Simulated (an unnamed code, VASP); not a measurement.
# Two plane-wave programs on Ca2SiN2

INCAR

```
SYSTEM = Ca2SiN2
ALGO = Normal
EDIFF = 1E-7
EDIFFG = -0.01
ENCUT = 600
GGA = PE
GGA_COMPAT = .FALSE.
IBRION = 2
ISIF = 3
ISMEAR = 0
LASPH = .TRUE.
LCHARG = .FALSE.
LREAL = .FALSE.
LWAVE = .FALSE.
NELM = 120
NELMIN = 4
NSW = 100
PREC = Accurate
SIGMA = 0.1
```

Contents of KPOINTS:

```
k-points
0
G
  8 8 8
  0 0 0
```

The input POSCAR:

```
Ca2SiN2
1.0
    4.7869298919      0.0000000000      0.0000000000
    0.0000000000      4.7869298919      0.0000000000
    0.0000000000      0.0000000000      5.1221160324
Ca Si N
2 1 2
Direct
    0.0000000000      0.5000000000      0.0000000000
    0.5000000000      0.0000000000      0.0000000000
    0.5000000000      0.5000000000      0.5000000000
    0.5000000000      0.5000000000      0.8648073235
    0.5000000000      0.5000000000      0.1351926765
```

Input for the unnamed code:

```yaml
crystal:
  lattice:
    - [4.7869298919, 0.0, 0.0]
    - [0.0, 4.7869298919, 0.0]
    - [0.0, 0.0, 5.1221160324]
  atoms:
    - { symbol: Ca, position: [0.0, 0.5, 0.0] }
    - { symbol: Ca, position: [0.5, 0.0, 0.0] }
    - { symbol: Si, position: [0.5, 0.5, 0.5] }
    - { symbol: "N", position: [0.5, 0.5, 0.8648073235] }
    - { symbol: "N", position: [0.5, 0.5, 0.1351926765] }
basis:
  ecutwfc: 420
kpoints:
  mp_grid: { grid: [8, 8, 8] }
hamiltonian:
  xc: pbe
scf:
  occupations: { method: gaussian, width: 0.1 }
output:
  forces: true
  stress: true
  eigenvalues: true
relax:
  adjacent_minimum: "off"
  f_tol: 0.01
  max_steps: 80
  cell: { stress_tol: 0.05 }
```

Alike in both runs: task relaxation of cell and atoms; functional PBE; k mesh 8 × 8 × 8; occupations gaussian, width 0.1 eV; no spin polarisation.

```csv
,VASP,unnamed code
version,VASP 6.6.1,unnamed code
potentials or method,"VASP PAW PBE potentials, release 64 (Ca_sv, Si, N)","scalar-relativistic, plane waves, PAW"
plane-wave cutoff (eV),600,420
valence electrons in the cell,34,34
```

```csv
,VASP,unnamed code,unnamed code less VASP
"gap on the k mesh at the Fermi level, each at its own relaxed structure (eV)",none,none,-
relaxed volume (Å³/atom),23.50,23.43,-0.071
relaxed length of the cell vector where the two differ most in proportion (Å),4.788,4.781,-0.0072
```

A gap of «none» marks a metal or a gap that the smearing closes.

How long it took:

- unnamed code: 132 s of wall time on 1 thread of an Intel Xeon at 2.5 GHz (Skylake/Cascade Lake), started by `dft run input.yaml --threads 1 --pin off --max-ram 2560MiB --backend cpu --events-out ev --progress --plain --runs-dir out`.

Each run was timed once on a host shared with other jobs, which can slow it. The unnamed code's time covers its whole relaxation, of 4 steps. The unnamed code was a development build. These times show the scale of the cost.
